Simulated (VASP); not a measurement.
# InSb (Cmcm) in VASP: single point with PBE

Aim: the single point of InSb with PBE.

Everything below comes from runs of VASP 6.6.1. Logs are shortened: lines on timing, memory, paths and dates and some standing lists are left out, and cuts for length are marked.

## 1. The cell of the first run

Symmetry: Cmcm, No. 63, orthorhombic system. The conventional cell has a = 6.713 Å, b = 11.647 Å, c = 6.013 Å, α = 90.00°, β = 90.00°, γ = 90.00°. In (site symmetry m2m) has 5 Sb at 3.01 to 3.88 Å within 4.0 Å. Within 4.0 Å of Sb (site symmetry m2m) lie 5 In at 3.01 to 3.88 Å.

## 2. Single point, PBE

INCAR reads:

```
SYSTEM = InSb
PREC = Accurate
ENCUT = 500
EDIFF = 1E-6
ISMEAR = 0
SIGMA = 0.1
LREAL = .False.
LASPH = .True.
NELM = 120
ALGO = Normal
ISIF = 2
LWAVE = .False.
LCHARG = .False.
GGA = PE
NBANDS = 26
GGA_COMPAT = .False.
```

KPOINTS reads:

```
regular mesh
0
Gamma
  1 1 1
  0 0 0
```

POSCAR reads:

```
InSb
1.0
    3.3566582221     -5.8233317097      0.0000000000
    3.3566582221      5.8233317097      0.0000000000
    0.0000000000      0.0000000000      6.0132194224
In Sb
2 2
Direct
    0.3332052587      0.6667947413      0.4249992735
    0.6667947413      0.3332052587      0.9249992735
    0.3332587431      0.6667412569      0.9250007265
    0.6667412569      0.3332587431      0.4250007265
```

Potentials or basis: VASP PAW PBE potentials, release 64 (In_d, Sb).

Command:

```bash
> cat potpaw_PBE.64/In_d/POTCAR potpaw_PBE.64/Sb/POTCAR > POTCAR
> mpirun -np 1 vasp_gam > vasp.out
```

OUTCAR:

```text
SYSTEM = InSb
   PREC = Accurate
   ENCUT = 500
   EDIFF = 1E-6
   ISMEAR = 0
   LREAL = .False.
   LASPH = .True.
   NELM = 120
   ISIF = 2
   GGA = PE

 ion  position               nearest neighbor table
   1  0.333  0.667  0.425-   3 3.01   3 3.01   4 3.88   4 3.88   4 3.88
   2  0.667  0.333  0.925-   4 3.01   4 3.01   3 3.88   3 3.88   3 3.88
   3  0.333  0.667  0.925-   1 3.01   1 3.01   2 3.88   2 3.88   2 3.88
   4  0.667  0.333  0.425-   2 3.01   2 3.01   1 3.88   1 3.88   1 3.88

  LATTYP: Found a base centered orthorhombic cell.
 ALAT       =     6.7133164442
 B/A-ratio  =     1.7348598887
 C/A-ratio  =     0.8957151763

  Lattice vectors:

 A1 = (   3.3566582221,  -5.8233317097,   0.0000000000)
 A2 = (   3.3566582221,   5.8233317097,   0.0000000000)
 A3 = (   0.0000000000,   0.0000000000,   6.0132194224)

Analysis of symmetry for initial positions (statically):
=====================================================================
 Subroutine PRICEL returns:
 Original cell was already a primitive cell.

 Routine SETGRP: Setting up the symmetry group for a
 base centered orthorhombic supercell.

 Subroutine GETGRP returns: Found  8 space group operations
 (whereof  2 operations were pure point group operations)
 out of a pool of  8 trial point group operations.

The static configuration has the point symmetry C_1h.
 The point group associated with its full space group is D_2h.

Analysis of symmetry for dynamics (positions and initial velocities):
=====================================================================
 Subroutine PRICEL returns:
 Original cell was already a primitive cell.

 Routine SETGRP: Setting up the symmetry group for a
 base centered orthorhombic supercell.

 Subroutine GETGRP returns: Found  8 space group operations
 (whereof  2 operations were pure point group operations)
 out of a pool of  8 trial point group operations.

The dynamic configuration has the point symmetry C_1h.
 The point group associated with its full space group is D_2h.

 Subroutine INISYM returns: Found  8 space group operations
 (whereof  2 operations are pure point group operations),
 and found     1 'primitive' translations

----------------------------------------------------------------------------------------

                                     Primitive cell

  volume of cell :     235.0800

  direct lattice vectors                    reciprocal lattice vectors
[... 67 lines left out ...]
   EDIFF  = 0.1E-05   stopping-criterion for ELM
   LREAL  =      F    real-space projection
   EDIFFG = 0.1E-04   stopping-criterion for IOM
   NSW    =      0    number of steps for IOM
   IBRION =     -1    ionic relax: 0-MD 1-quasi-New 2-CG
   NFREE  =      0    steps in history (QN), initial steepest desc. (CG)
   ISIF   =      2    stress and relaxation
   ISYM   =      2    0-nonsym 1-usesym 2-fastsym
   POTIM  = 0.5000    time-step for ionic-motion
   TEBEG  =    0.0;   TEEND  =   0.0 temperature during run
   PSTRESS=    0.0 pullay stress
   NELECT =      36.0000    total number of electrons
   NUPDOWN=      -1.0000    fix difference up-down
   EMIN   =  10.00;   EMAX   =-10.00  energy-range for DOS
   EFERMI =   0.00;   METHOD = LEGACY
   ISMEAR =     0;   SIGMA  =   0.10  broadening in eV -4-tet -1-fermi 0-gaus
   EFERMI_NEDOS =   21; number of points for ismear=-14 and -15
   IALGO  =     38    algorithm
   IMIX   =      4    mixing-type and parameters
     AMIX     =   0.40;   BMIX     =  1.00
     AMIX_MAG =   1.60;   BMIX_MAG =  1.00
  volume/ion in A,a.u.               =      58.77       396.60
  Fermi-wavevector in a.u.,A,eV,Ry     =   0.875865  1.655145 10.437563  0.767139
  Thomas-Fermi vector in A             =   1.995595
   LORBIT       =      0    0 simple, 1 ext, 2 COOP (PROOUT), +10 PAW based schemes
   GGA     = PE    functional components
   LHFCALC =     F    Hartree Fock is set to
   AEXX    =    0.0000 exact exchange contribution
   IVDW    =     0    specifies the selected vdW correction
   LEPSILON=     F    determine dielectric tensor
   LRPA    =     F    only Hartree local field effects (RPA)
 non-spin polarized calculation
 Gauss-broadening in eV      SIGMA  =   0.10
  energy-cutoff  :      500.00
  volume of cell :      235.08
 maximum number of plane-waves:      2969
 NGX is ok and might be reduce to    50
   NGX = 25   NGY = 25   NGZ = 21

 number of electron      36.0000004 magnetization

 Free energy of the ion-electron system (eV)
  ---------------------------------------------------
  ext. energy  EPLUGINS =         0.00000000
  ---------------------------------------------------
  free energy    TOTEN  =       -11.84706486 eV

  energy without entropy =      -11.84706486  energy(sigma->0) =      -11.84706486

 E-fermi :   0.4863     XC(G=0):  -6.3349

 val. band max:        0.0643281180   @ k =   0.0000   0.0000   0.0000
 cond. band min:       0.9148737712   @ k =   0.0000   0.0000   0.0000
 fundamental gap:      0.8505456531
 Fermi energy:         0.4863210337

 k-point     1 :       0.0000    0.0000    0.0000
  band No.  band energies     occupation
      1     -12.1580      2.00000
      2     -12.1579      2.00000
      3     -12.1566      2.00000
      4     -12.1566      2.00000
      5     -12.0389      2.00000
      6     -12.0130      2.00000
[... 18 lines left out ...]
     25       5.1079      0.00000
     26       6.7665      0.00000

------------------------ aborting loop because EDIFF is reached ----------------------------------------

  FORCE on cell =-STRESS in cart. coord.  units (eV):
  Direction    XX          YY          ZZ          XY          YZ          ZX
  --------------------------------------------------------------------------------------
  -------------------------------------------------------------------------------------
  Total       -0.0109591     -0.0158191     -0.0749235     -0.0000000     -0.0000000      0.0000000
  in kB       -0.0746910     -0.1078146     -0.5106379     -0.0000000     -0.0000000      0.0000000
  external PRESSURE =      -0.2310479 kB  Pullay stress =       0.0000000 kB

 VOLUME and BASIS-vectors are now :
 -----------------------------------------------------------------------------
  energy-cutoff  :      500.00
  volume of cell :      235.08
      direct lattice vectors                 reciprocal lattice vectors
     3.356658222 -5.823331710  0.000000000     0.148957674 -0.085861501  0.000000000
     3.356658222  5.823331710  0.000000000     0.148957674  0.085861501  0.000000000
     0.000000000  0.000000000  6.013219422     0.000000000  0.000000000  0.166300268

 POSITION                                       TOTAL-FORCE (eV/Angst)
 -----------------------------------------------------------------------------------
      3.35666      1.94260      2.55561         0.000000     -0.006008      0.000000
      3.35666     -1.94260      5.56222         0.000000      0.006008      0.000000
      3.35666      1.94198      5.56223         0.000000      0.001598      0.000000
      3.35666     -1.94198      2.55562         0.000000     -0.001598      0.000000
 -----------------------------------------------------------------------------------
    total drift:                               -0.000000     -0.000000     -0.000796

  FREE ENERGIE OF THE ION-ELECTRON SYSTEM (eV)
  ---------------------------------------------------
  free  energy   TOTEN  =       -11.8470648625 eV

  energy  without entropy=      -11.8470648604  energy(sigma->0) =      -11.84706486
```

OSZICAR:

```text
N       E                     dE             d eps       ncg     rms          rms(c)
DAV:   1     0.314286430986E+03    0.31429E+03   -0.16585E+04    52   0.133E+03
DAV:   2     0.199881253949E+02   -0.29430E+03   -0.28585E+03    62   0.346E+02
DAV:   3    -0.111953925177E+02   -0.31184E+02   -0.30894E+02    72   0.126E+02
DAV:   4    -0.124714094201E+02   -0.12760E+01   -0.12730E+01    54   0.315E+01
DAV:   5    -0.125334747871E+02   -0.62065E-01   -0.62063E-01    78   0.610E+00    0.380E+00
DAV:   6    -0.120813386330E+02    0.45214E+00   -0.28971E-01    60   0.245E+00    0.221E+00
DAV:   7    -0.118325998849E+02    0.24874E+00   -0.55363E-01    60   0.307E+00    0.327E-01
DAV:   8    -0.118398987078E+02   -0.72988E-02   -0.26016E-02    54   0.790E-01    0.280E-01
DAV:   9    -0.118450903275E+02   -0.51916E-02   -0.64782E-03    68   0.342E-01    0.103E-01
DAV:  10    -0.118465393172E+02   -0.14490E-02   -0.66968E-04    52   0.182E-01    0.460E-02
DAV:  11    -0.118469895331E+02   -0.45022E-03   -0.35383E-04    60   0.970E-02    0.266E-02
DAV:  12    -0.118470601835E+02   -0.70650E-04   -0.94178E-05    52   0.572E-02    0.938E-03
DAV:  13    -0.118470647369E+02   -0.45533E-05   -0.10829E-05    48   0.204E-02    0.518E-03
DAV:  14    -0.118470648625E+02   -0.12561E-06   -0.10117E-06    38   0.545E-03
   1 F= -.11847065E+02 E0= -.11847065E+02  d E =-.209791E-08
```

stdout:

```text
POSCAR found type information on POSCAR InSb
 POSCAR found :  2 types and       4 ions
 scaLAPACK will be used
 LDA part: xc-table for (Slater+PW92), standard interpolation
 POSCAR, INCAR and KPOINTS ok, starting setup
 FFT: planning ... GRIDC
 FFT: planning ... GRID_SOFT
 FFT: planning ... GRID
 WAVECAR not read
 entering main loop
```

It took 28 s on 1 thread of Intel Xeon 8259CL, shared host; peak memory 0.31 GiB.

What came out:

```yaml
Free_energy: -11.8471 eV
Pressure: 0.0 GPa
Largest_force: 0.006 eV/Å
Band_gap_on_the_k_mesh: 0.85 eV
```

Forces on the atoms (eV/Å):
```
In   0.000 -0.006  0.000
In   0.000  0.006  0.000
Sb   0.000  0.002  0.000
Sb   0.000 -0.002  0.000
```

Levels at points of the mesh, in eV from the valence-band top:
```tsv
k point	band 16	band 17	band 18	band 19	band 20	band 21
(0.00, 0.00, 0.00)	-0.50	-0.50	0.00	0.85	0.85	3.59
```

Caveat: the k points lie up to 1.08 Å⁻¹ apart; spin-orbit coupling is left out, which moves the levels of the heavy elements. A hybrid or GW would open this gap; PBE tends to underestimate it.
